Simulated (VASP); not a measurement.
# SnO2 (P1) in VASP: relaxation of cell and atoms with PBEsol

Aim: the relaxation of cell and atoms of SnO2 with PBEsol.

Program: VASP 6.6.1. These are calculated values, not measurements. Logs are shortened: lines on timing, memory, paths and dates and some standing lists are left out, and cuts for length are marked.

### 1 The cell of the first run

The typed cell holds 6 atoms: a = 3.269 Å, b = 3.249 Å, c = 8.996 Å, α = 100.80°, β = 100.16°, γ = 59.24°.

### 2 Relaxation of cell and atoms, PBEsol

The input, INCAR:

```
SYSTEM = SnO2
PREC = Accurate
ENCUT = 600
EDIFF = 1E-7
ISMEAR = -1
SIGMA = 0.05
LREAL = .False.
LASPH = .True.
NELM = 120
ALGO = Normal
ISIF = 3
LWAVE = .False.
LCHARG = .False.
GGA = PS
IBRION = 2
NSW = 100
EDIFFG = -0.01
GGA_COMPAT = .False.
NELMIN = 4
```

The input, KPOINTS:

```
Automatic mesh
0
Gamma
  6 6 2
  0 0 0
```

The input, POSCAR:

```
SnO2
1.0
    2.8386167076     -1.6208973384      0.0363435987
    2.8271756273      1.6007892683      0.0176591834
   -1.9659769918     -0.0445472536      8.7783324257
Sn O
2 4
Direct
    0.3192179458      0.1937074154      0.7404673018
    0.7472756289      0.7670379758      0.2395827891
   -0.0326924876     -0.1610539592      0.6444448350
    1.0997550943      1.1472200069      0.3551628775
    0.4988301656      0.6553571162      0.8625603697
    0.5314810415      0.2842836563      0.1380586271
```

Potentials or basis: VASP PAW PBE potentials, release 64 (Sn_d, O).

Command:

```bash
$ cat potpaw_PBE.64/Sn_d/POTCAR potpaw_PBE.64/O/POTCAR > POTCAR
$ mpirun -np 1 vasp_std > vasp.out
```

OUTCAR:

```text
SYSTEM = SnO2
   PREC = Accurate
   ENCUT = 600
   EDIFF = 1E-7
   ISMEAR = -1
   LREAL = .False.
   LASPH = .True.
   NELM = 120
   ISIF = 3
   GGA = PS
   IBRION = 2
   NSW = 100
   EDIFFG = -0.01
   NELMIN = 4

 ion  position               nearest neighbor table
   1  0.319  0.194  0.740-   5 1.96   3 2.01   5 2.01   3 2.08   3 2.08   5 2.64
   2  0.747  0.767  0.240-   6 1.81   6 2.04   4 2.11   4 2.12   4 2.17   6 2.46
   3  0.967  0.839  0.644-   1 2.01   1 2.08   1 2.08
   4  0.100  0.147  0.355-   2 2.11   2 2.12   2 2.17
   5  0.499  0.655  0.863-   1 1.96   1 2.01   1 2.64
   6  0.531  0.284  0.138-   2 1.81   2 2.04   2 2.46

  LATTYP: Found a triclinic cell.
 ALAT       =     3.2217611019
 B/A-ratio  =     1.0084431566
 C/A-ratio  =     2.7975305309
 COS(alpha) =     0.0014773205
 COS(beta)  =     0.1907944026
 COS(gamma) =     0.4895746856

  Lattice vectors:

 A1 = (  -0.0114410803,   3.2216866067,  -0.0186844153)
 A2 = (   2.8271756273,   1.6007892683,   0.0176591834)
 A3 = (  -0.8726397158,   1.6654445920,  -8.8146760244)

Analysis of symmetry for initial positions (statically):
=====================================================================
 Subroutine PRICEL returns:
 Original cell was already a primitive cell.

 Routine SETGRP: Setting up the symmetry group for a
 triclinic supercell.

 Subroutine GETGRP returns: Found  1 space group operations
 (whereof  1 operations were pure point group operations)
 out of a pool of  2 trial point group operations.

The static configuration has the point symmetry C_1 .

Analysis of symmetry for dynamics (positions and initial velocities):
=====================================================================
 Subroutine PRICEL returns:
 Original cell was already a primitive cell.

 Routine SETGRP: Setting up the symmetry group for a
 triclinic supercell.

 Subroutine GETGRP returns: Found  1 space group operations
 (whereof  1 operations were pure point group operations)
 out of a pool of  2 trial point group operations.

The dynamic configuration has the point symmetry C_1 .

 Subroutine INISYM returns: Found  1 space group operations
 (whereof  1 operations are pure point group operations),
 and found     1 'primitive' translations

----------------------------------------------------------------------------------------

                                     Primitive cell

  volume of cell :      80.2845

  direct lattice vectors                    reciprocal lattice vectors
     2.838616708 -1.620897338  0.036343599     0.175040522 -0.309556564  0.037630808
     2.827175627  1.600789268  0.017659183     0.177209179  0.311265072  0.041266969
    -1.965976992 -0.044547254  8.778332426    -0.001081182  0.000655445  0.113678039

  length of vectors
     3.269001966  3.248962935  8.995897407     0.357603871  0.360544035  0.113685070

  position of ions in fractional coordinates (direct lattice)
     0.319217946  0.193707415  0.740467302
     0.747275629  0.767037976  0.239582789
     0.967307512  0.838946041  0.644444835
     0.099755094  0.147220007  0.355162877
     0.498830166  0.655357116  0.862560370
     0.531481042  0.284283656  0.138058627

  ion indices of the primitive-cell ions
   primitive index   ion index
                 1           1
                 2           2
                 3           3
                 4           4
                 5           5
                 6           6

----------------------------------------------------------------------------------------

 KPOINTS: Automatic mesh

Automatic generation of k-mesh.
 Grid dimensions read from file:
 generate k-points for:    6    6    2

 Generating k-lattice:

  Cartesian coordinates                     Fractional coordinates (reciprocal lattice)
     0.029173420 -0.051592761  0.006271801     0.166666667  0.000000000  0.000000000
     0.029534863  0.051877512  0.006877828    -0.000000000  0.166666667 -0.000000000
    -0.000540591  0.000327722  0.056839020     0.000000000  0.000000000  0.500000000

  Length of vectors
     0.059600645  0.060090672  0.056842535

  Shift w.r.t. Gamma in fractional coordinates (k-lattice)
     0.000000000  0.000000000  0.000000000

 Subroutine IBZKPT returns following result:
 ===========================================

 Found     40 irreducible k-points:

 Following reciprocal coordinates:
            Coordinates               Weight
  0.000000  0.000000  0.000000      1.000000
  0.166667  0.000000  0.000000      2.000000
  0.333333 -0.000000  0.000000      2.000000
  0.500000  0.000000  0.000000      1.000000
  0.000000  0.166667  0.000000      2.000000
  0.166667  0.166667  0.000000      2.000000
[... 16 lines left out ...]
  0.333333  0.000000  0.500000      2.000000
  0.500000  0.000000  0.500000      1.000000
 [... further k-points ...]
   k-points           NKPTS =     40   k-points in BZ     NKDIM =     40   number of bands    NBANDS=     31
   number of dos      NEDOS =    301   number of ions     NIONS =      6
   total plane-waves  NPLWV =  56448
   dimension x,y,z NGX =    28 NGY =   28 NGZ =   72
   dimension x,y,z NGXF=    56 NGYF=   56 NGZF=  144
   ions per type =               2   4
   NGX,Y,Z   is equivalent  to a cutoff of  14.24, 14.33, 13.31 a.u.
   NGXF,Y,Z  is equivalent  to a cutoff of  28.48, 28.65, 26.61 a.u.
 SYSTEM =  SnO2
   PREC   = accura    normal or accurate (medium, high low for compatibility)
   ISTART =      0    job   : 0-new  1-cont  2-samecut
   ICHARG =      2    charge: 1-file 2-atom 10-const
   ISPIN  =      1    spin polarized calculation?
   LNONCOLLINEAR =      F non collinear calculations
   LSORBIT =      F    spin-orbit coupling
   LASPH  =      T    aspherical Exc in radial PAW
   ENCUT  =  600.0 eV  44.10 Ry    6.64 a.u.   6.53  6.49 17.97*2*pi/ulx,y,z
   NELM   =    120;   NELMIN=  4; NELMDL= -5     # of ELM steps
   EDIFF  = 0.1E-06   stopping-criterion for ELM
   LREAL  =      F    real-space projection
   EDIFFG = -.1E-01   stopping-criterion for IOM
   NSW    =    100    number of steps for IOM
   IBRION =      2    ionic relax: 0-MD 1-quasi-New 2-CG
   NFREE  =      1    steps in history (QN), initial steepest desc. (CG)
   ISIF   =      3    stress and relaxation
   ISYM   =      2    0-nonsym 1-usesym 2-fastsym
   POTIM  = 0.5000    time-step for ionic-motion
   TEBEG  =    0.0;   TEEND  =   0.0 temperature during run
   PSTRESS=    0.0 pullay stress
   NELECT =      52.0000    total number of electrons
   NUPDOWN=      -1.0000    fix difference up-down
   EMIN   =  10.00;   EMAX   =-10.00  energy-range for DOS
   EFERMI =   0.00;   METHOD = LEGACY
   ISMEAR =    -1;   SIGMA  =   0.05  broadening in eV -4-tet -1-fermi 0-gaus
   EFERMI_NEDOS =   21; number of points for ismear=-14 and -15
   IALGO  =     38    algorithm
   IMIX   =      4    mixing-type and parameters
     AMIX     =   0.40;   BMIX     =  1.00
     AMIX_MAG =   1.60;   BMIX_MAG =  1.00
  volume/ion in A,a.u.               =      13.38        90.30
  Fermi-wavevector in a.u.,A,eV,Ry     =   1.416442  2.676686 27.297458  2.006307
  Thomas-Fermi vector in A             =   2.537776
   LORBIT       =      0    0 simple, 1 ext, 2 COOP (PROOUT), +10 PAW based schemes
   GGA     = PS    functional components
   LHFCALC =     F    Hartree Fock is set to
   AEXX    =    0.0000 exact exchange contribution
   IVDW    =     0    specifies the selected vdW correction
   LEPSILON=     F    determine dielectric tensor
   LRPA    =     F    only Hartree local field effects (RPA)
 conjugate gradient relaxation of ions
 non-spin polarized calculation
  energy-cutoff  :      600.00
  volume of cell :       80.28
 maximum number of plane-waves:      2720
 NGX is ok and might be reduce to    28

--------------------------------------- Ionic step        1  -------------------------------------------

 number of electron      52.0000001 magnetization

 Free energy of the ion-electron system (eV)
  ---------------------------------------------------
  ext. energy  EPLUGINS =         0.00000000
  ---------------------------------------------------
  free energy    TOTEN  =       -36.57061207 eV

  energy without entropy =      -36.57060413  energy(sigma->0) =      -36.57060810

------------------------ aborting loop because EDIFF is reached ----------------------------------------

  FORCE on cell =-STRESS in cart. coord.  units (eV):
  Direction    XX          YY          ZZ          XY          YZ          ZX
  --------------------------------------------------------------------------------------
  -------------------------------------------------------------------------------------
  Total        2.7811228      4.5605569      7.0656754      1.7802277     -8.9044225      2.9235280
  in kB       55.5007487     91.0115596    141.0043029     35.5266482   -177.6987776     58.3426209
  external PRESSURE =      95.8388704 kB  Pullay stress =       0.0000000 kB
[... 101 lines left out ...]
  FREE ENERGIE OF THE ION-ELECTRON SYSTEM (eV)
  ---------------------------------------------------
  free  energy   TOTEN  =       -37.7834616169 eV

  energy  without entropy=      -37.7834569880  energy(sigma->0) =      -37.78345930

[... ionic steps 4 to 54 ...]

--------------------------------------- Ionic step       55  -------------------------------------------

 number of electron      51.9999993 magnetization

------------------------ aborting loop because EDIFF is reached ----------------------------------------

  FORCE on cell =-STRESS in cart. coord.  units (eV):
  Direction    XX          YY          ZZ          XY          YZ          ZX
  --------------------------------------------------------------------------------------
  -------------------------------------------------------------------------------------
  Total        0.0099122     -0.0027241      0.0023392      0.0053153     -0.0056152      0.0022134
  in kB        0.2045167     -0.0562067      0.0482647      0.1096687     -0.1158576      0.0456690
  external PRESSURE =       0.0655249 kB  Pullay stress =       0.0000000 kB
[... 65 lines left out ...]
  energy  without entropy=      -38.6606366993  energy(sigma->0) =      -38.66063670

--------------------------------------- Ionic step       57  -------------------------------------------

 number of electron      51.9999993 magnetization

 Free energy of the ion-electron system (eV)
  ---------------------------------------------------
  ext. energy  EPLUGINS =         0.00000000
  ---------------------------------------------------
  free energy    TOTEN  =       -38.66064530 eV

  energy without entropy =      -38.66064529  energy(sigma->0) =      -38.66064529

 E-fermi :   5.5809     XC(G=0): -10.9860

 val. band max:        4.6928684560   @ k =   0.0000   0.0000   0.0000
 cond. band min:       6.3467362127   @ k =   0.0000   0.0000   0.0000
 fundamental gap:      1.6538677567
 Fermi energy:         5.5808737967

 k-point     1 :       0.0000    0.0000    0.0000
  band No.  band energies     occupation
      1     -15.4260      2.00000
      2     -15.4239      2.00000
      3     -15.1417      2.00000
      4     -15.1415      2.00000
      5     -15.1402      2.00000
      6     -15.1402      2.00000
[... 805 lines left out ...]
     30      12.5070      0.00000
     31      14.5760      0.00000

 [... further k-points ...]
[... 5 lines left out ...]
  --------------------------------------------------------------------------------------
  -------------------------------------------------------------------------------------
  Total        0.0018525      0.0038845      0.0093483     -0.0003998     -0.0053216      0.0034759
  in kB        0.0382172      0.0801376      0.1928590     -0.0082489     -0.1097860      0.0717083
  external PRESSURE =       0.1037379 kB  Pullay stress =       0.0000000 kB
[... 21 lines left out ...]
  FREE ENERGIE OF THE ION-ELECTRON SYSTEM (eV)
  ---------------------------------------------------
  free  energy   TOTEN  =       -38.6606452978 eV

  energy  without entropy=      -38.6606452868  energy(sigma->0) =      -38.66064529

 reached required accuracy - stopping structural energy minimisation
```

Run time: 87 min. Hardware: 1 thread of Oxide Virtual Turin-like, shared host; peak memory 0.27 GiB.

What came out:

| Property | Result |
| --- | --- |
| Free energy | -38.6606 eV |
| Relaxed volume | 12.94 Å³/atom |
| Relaxed cell | a = 3.220 Å, b = 3.220 Å, c = 8.848 Å, α = 100.49°, β = 100.54°, γ = 60.00° |
| Space group after relaxing (to 0.1 Å) | R-3m (No. 166) |
| Energy gained by relaxing | 348.3 meV/atom |
| Ionic steps | 57 |
| Pressure after relaxing | 0.0 GPa |
| Largest force after relaxing | 0.009 eV/Å |
| Band gap on the k mesh | 1.65 eV |

Forces on the atoms (eV/Å):
```
Sn   0.001 -0.001 -0.004
Sn  -0.001  0.000  0.009
O    0.003 -0.004  0.005
O    0.000  0.000 -0.005
O   -0.002  0.003  0.000
O   -0.001  0.001 -0.004
```

The path:
```csv
step,energy change (eV),largest force (eV/Å),pressure (GPa),volume (Å³)
1,0.0000,6.0773,9.58,80.28
3,-1.2128,1.7986,-7.59,84.58
5,-1.7641,1.8117,1.11,79.21
7,-1.9519,0.7120,1.14,78.79
9,-2.0112,0.4422,-0.49,79.68
11,-2.0245,0.2338,0.70,79.47
13,-2.0306,0.1382,-0.14,80.06
15,-2.0362,0.1250,-0.19,80.40
17,-2.0442,0.2540,0.50,80.62
19,-2.0606,0.2010,-0.22,82.04
21,-2.0701,0.0892,-0.40,82.56
23,-2.0716,0.0782,0.31,82.12
25,-2.0739,0.1354,-0.36,81.95
27,-2.0786,0.0831,-0.36,81.22
29,-2.0826,0.1899,-0.25,79.70
31,-2.0858,0.1159,0.14,78.55
33,-2.0866,0.0658,-0.09,78.38
35,-2.0872,0.0584,-0.11,78.30
37,-2.0878,0.0404,0.07,78.15
39,-2.0887,0.0714,-0.05,78.04
41,-2.0893,0.0784,0.05,77.85
43,-2.0896,0.0190,-0.02,77.87
45,-2.0897,0.0159,0.01,77.84
47,-2.0897,0.0173,0.04,77.81
49,-2.0897,0.0203,-0.08,77.84
51,-2.0898,0.0205,-0.05,77.81
53,-2.0899,0.0342,0.05,77.68
55,-2.0900,0.0147,0.01,77.65
57,-2.0900,0.0088,0.01,77.66
```

Final structure:
```cif
data_structure
_symmetry_space_group_name_H-M 'P 1'
_symmetry_Int_Tables_number 1
_cell_length_a 3.2201
_cell_length_b 3.2198
_cell_length_c 8.8476
_cell_angle_alpha 100.488
_cell_angle_beta 100.537
_cell_angle_gamma 60.002
_cell_volume 77.66
loop_
_atom_site_label
_atom_site_type_symbol
_atom_site_fract_x
_atom_site_fract_y
_atom_site_fract_z
_atom_site_occupancy
Sn1 Sn 0.27678 0.23121 0.74669 1
Sn2 Sn 0.77783 0.73098 0.24672 1
O1 O 0.90497 0.86003 0.63259 1
O2 O 0.14951 0.10220 0.36083 1
O3 O 0.64862 0.60235 0.86076 1
O4 O 0.40616 0.35978 0.13269 1
```

Caveat: the PAW data sets were made with another functional, which shifts forces and pressure a little; spin-orbit coupling is left out, which moves the levels of the heavy elements.
